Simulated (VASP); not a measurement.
Here is a VASP 6.6.1 calculation.

INCAR

```
SYSTEM = Si
PREC     = Accurate       ! precision mode
ENCUT    = 500            ! plane-wave cutoff, eV
EDIFF    = 1E-6           ! SCF threshold, eV
ISMEAR   = 0              ! smearing method
SIGMA    = 0.01           ! smearing width, eV
LREAL    = .FALSE.        ! projectors in reciprocal space
LASPH    = .TRUE.         ! aspherical terms in the spheres
NELM     = 200            ! most SCF steps
ALGO     = Normal         ! electronic algorithm
ISIF     = 2              ! what is computed and relaxed
LWAVE    = .FALSE.        ! write WAVECAR
LCHARG   = .FALSE.        ! write CHGCAR
ISPIN    = 2              ! spin polarisation
MAGMOM   = 0.125 0.125 0.125 0.125 0.125 0.125 0.125 0.125 ! initial moments
LORBIT   = 11             ! projections on sites
NUPDOWN  = 1.0            ! fixed moment
GGA      = PE             ! functional
NELECT   = 33.0         
ISYM     = 0            
NBANDS   = 30             ! bands
GGA_COMPAT= .FALSE.
```

Contents of KPOINTS:

```
regular mesh
0
G
  1 1 1
  0 0 0
```

The input POSCAR:

```
Si
1.0
    5.4310000000      0.0000000000      0.0000000000
    0.0000000000      5.4310000000      0.0000000000
    0.0000000000      0.0000000000      5.4310000000
Si
8
Direct
   -0.0147300000     -0.0021200000      0.0104700000
   -0.0063800000      0.5062200000      0.4893600000
    0.2519600000      0.2645700000      0.2477100000
    0.2603100000      0.7434500000      0.7560600000
    0.4892000000      0.0018000000      0.5144100000
    0.4975500000      0.5101500000     -0.0067000000
    0.7559000000      0.2390400000      0.7516400000
    0.7642500000      0.7473900000      0.2599900000
```

Potentials or basis: VASP PAW PBE potentials, release 64 (Si).

The run is started by

```sh
$ cat potpaw_PBE.64/Si/POTCAR > POTCAR
$ mpirun -np 1 vasp_gam > vasp.out
```

Question: Predict the largest force.

Answer: 1.236 eV/Å.

Forces in eV/Å, atoms in the order of the input:
```
Si   0.005  0.114  0.269
Si  -0.122 -0.144  0.764
Si   0.614 -0.277 -0.547
Si  -0.951  0.075 -0.054
Si  -0.381 -0.281 -0.743
Si   1.043  0.001  0.664
Si   0.516  0.394 -0.318
Si  -0.724  0.118 -0.035
```

Caveat: the k points lie up to 1.16 Å⁻¹ apart, too coarse for converged energies, forces and pressures; the cell carries a net charge on a neutralising background, which shifts energy and pressure; the total moment is fixed, so each spin has its own Fermi level and the state may be an excited one; forces of over 1 eV/Å act on the atoms, so gaps and moduli don't describe the material at rest.

The PBE single point behind this (8 atoms in its input) took 61 s (wall time) on one MPI rank of Intel Xeon 8259CL. The host was shared, so the time is rough.
